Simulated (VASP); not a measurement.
Wanted: the native input for a VASP 6.6.1 run.

- Task: single point
- Functional: r2SCAN
- Dispersion: D3(BJ)
- Potentials or basis: VASP PAW PBE potentials, release 64 (C, O, H)
- Cutoff: 520 eV
- k mesh: 1 × 1 × 1
- Occupations: fermi-dirac, width 0.02 eV
- Spin: no spin polarisation
- Dipole correction: no
- Further INCAR settings: LREAL = Auto; ALGO = Normal; EDIFF = 1e-06; NBANDS = 66

System: H4CO.

```
C O H
1.0
     6.85128    0.00000    0.00000
     0.00000    6.85128    0.00000
     0.00000    0.00000    6.85128
C O H
6 6 24
Direct
  0.00571 0.76208 0.83892
  0.51058 0.02035 0.68723
  0.13247 0.38038 0.14133
  0.50064 0.80039 0.09591
  0.56765 0.54320 0.54726
  0.00340 0.96849 0.35316
  0.03142 0.59846 0.71336
  0.50018 0.12066 0.50277
  0.22483 0.35814 0.95490
  0.45699 0.99113 0.14234
  0.67358 0.45194 0.69365
  0.90367 0.79843 0.38273
  0.85026 0.77260 0.86397
  0.14402 0.52152 0.75177
  0.07936 0.73386 0.98224
  0.07356 0.89650 0.77562
  0.50452 0.86563 0.65658
  0.60702 0.20132 0.49017
  0.65617 0.05228 0.74944
  0.39911 0.07444 0.77750
  0.97292 0.38823 0.11798
  0.35979 0.31095 0.96744
  0.15362 0.26283 0.24455
  0.16490 0.51989 0.21250
  0.47181 0.76448 0.94494
  0.45351 0.03351 0.27353
  0.65268 0.77654 0.13025
  0.41748 0.69969 0.19418
  0.41224 0.52422 0.56376
  0.80186 0.50731 0.71337
  0.63095 0.68859 0.52335
  0.59887 0.48096 0.39645
  0.94559 0.04391 0.22200
  0.96604 0.71849 0.48484
  0.99651 0.08136 0.47422
  0.15440 0.94035 0.31241
```

The input as run:

POSCAR

```
H4CO
1.0
    6.8512850000      0.0000000000      0.0000000000
    0.0000000000      6.8512850000      0.0000000000
    0.0000000000      0.0000000000      6.8512850000
C O H
6 6 24
Direct
    0.0057069586      0.7620760193      0.8389229174
    0.5105757533      0.0203465481      0.6872287461
    0.1324714999      0.3803811986      0.1413311517
    0.5006360121      0.8003899998      0.0959090156
    0.5676453395      0.5431973710      0.5472550040
    1.0034030113      0.9684898526      0.3531600276
    0.0314247619      0.5984570778      0.7133552319
    0.5001835422      0.1206634960      0.5027669992
    0.2248337356      0.3581371962     -0.0451010285
    0.4569945638      0.9911279417      0.1423382621
    0.6735816712      0.4519444163      0.6936508991
    0.9036698955      0.7984341624      0.3827311227
   -0.1497383338      0.7725995926      0.8639693138
    0.1440167793      0.5215226049      0.7517713830
    0.0793573760      0.7338623339      0.9822390982
    0.0735628426      0.8965033567      0.7756209237
    0.5045184954     -0.1343689541      0.6565775617
    0.6070248136      0.2013198984      0.4901708220
    0.6561688793      0.0522821631      0.7494360547
    0.3991076127      0.0744385907      0.7775037821
   -0.0270752129      0.3882337401      0.1179778684
    0.3597865218      0.3109489680     -0.0325632345
    0.1536208171      0.2628266084      0.2445526642
    0.1649033721      0.5198878750      0.2125002828
    0.4718093029      0.7644843267     -0.0550553655
    0.4535061671      1.0335141510      0.2735253314
    0.6526804826      0.7765404592      0.1302529380
    0.4174837275      0.6996935611      0.1941825512
    0.4122438346      0.5242228283      0.5637628562
    0.8018641758      0.5073062936      0.7133698277
    0.6309473332      0.6885861557      0.5233470801
    0.5988657602      0.4809608708      0.3964511767
    0.9455890391      1.0439063621      0.2220021500
    0.9660377579      0.7184929542      0.4848433542
    0.9965137927      1.0813591903      0.4742176103
    1.1543965840      0.9403491462      0.3124085482
```

INCAR.step1

```
ALGO = Normal
EDIFF = 1E-4
ENCUT = 520
GGA = PE
ISMEAR = -1
LASPH = True
LCHARG = False
LREAL = Auto
LWAVE = True
NBANDS = 66
NELM = 100
PREC = Accurate
SIGMA = 0.02
```

INCAR.step2

```
ALGO = Normal
EDIFF = 1E-6
ENCUT = 520
ISIF = 2
ISMEAR = -1
ISTART = 1
IVDW = 12
LASPH = True
LCHARG = True
LELF = True
LMIXTAU = True
LREAL = Auto
LVHAR = True
LWAVE = False
METAGGA = R2SCAN
NBANDS = 66
NELM = 100
PREC = Accurate
SIGMA = 0.02
VDW_A1 = 0.49484001
VDW_A2 = 5.73083694
VDW_S6 = 1.0
VDW_S8 = 0.78981345
```

KPOINTS

```
k-points
0
Gamma
  1 1 1
```

Potentials or basis: VASP PAW PBE potentials, release 64 (C, O, H).

The run is started by

```console
$ cat potpaw_PBE.64/C/POTCAR potpaw_PBE.64/O/POTCAR potpaw_PBE.64/H/POTCAR > POTCAR
$ cp INCAR.step1 INCAR
$ mpirun -np 1 vasp_gam > vasp.out
$ cp INCAR.step2 INCAR
$ mpirun -np 1 vasp_gam > vasp.out
```

It gave:

The pressure is 1.3 GPa and the largest force is 3.659 eV/Å. The band gap on the k mesh is 5.31 eV. The dispersion energy per atom is -0.021 eV.

Caveat: the k points lie up to 0.92 Å⁻¹ apart; the atoms stand as in a frame of molecular dynamics; the PAW data sets were made with another functional, which shifts forces and pressure a little.

It took 3 min on 1 thread of Intel(R) Xeon(R) Platinum 8488C (Sapphire Rapids), with other jobs on the host, peak memory 0.42 GiB.
